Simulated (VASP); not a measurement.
A run of VASP 6.6.1 is set up as follows.

File INCAR:

```
  ALGO = Normal
  EDIFF = 1E-6
  ENCUT = 500
  GGA = PS
  GGA_COMPAT = F
  ISIF = 2
  ISMEAR = 0
  LASPH = T
  LCHARG = F
  LREAL = F
  LWAVE = F
  NBANDS = 16
  NELM = 120
  PREC = Accurate
  SIGMA = 0.01
```

Contents of KPOINTS:

```
k-points
0
Gamma
  4 4 4
```

POSCAR

```
InP
1.0
   -0.0247883663      2.9440455955      2.9688339618
    2.9440455955     -0.0247883663      2.9688339618
    2.9192572292      2.9192572292      0.0000000000
In P
1 1
Direct
   -0.0013606542     -0.0013606542      0.0013606542
    0.2513606542      0.2513606542      0.2486393458
```

Potentials or basis: VASP PAW PBE potentials, release 64 (In_d, P).

The run is started by

```console
$ cat potpaw_PBE.64/In_d/POTCAR potpaw_PBE.64/P/POTCAR > POTCAR
$ mpirun -np 1 vasp_std > vasp.out
```

**Question.** Predict the pressure.

**Answer.** -0.7 GPa.

**Question.** Estimate the largest force.

**Answer.** 0.004 eV/Å.

**Question.** Predict the band gap on the k mesh.

**Answer.** 0.41 eV, direct.

Stress tensor (GPa, compression positive):
```
-0.58  0.71  0.00
 0.71 -0.58  0.00
 0.00  0.00 -0.96
```

Caveat: the k points lie up to 0.46 Å⁻¹ apart; the PAW data sets were made with another functional, which shifts forces and pressure a little; spin-orbit coupling is left out, which moves the levels of the heavy elements. PBEsol gaps usually lie below the measured ones, often by a third to a half.

Run time: the PBEsol single point behind this (2 atoms in its input) took 13 s (wall time) on one MPI rank of Intel Xeon Platinum 8488C (Sapphire Rapids). The host was shared with other jobs.
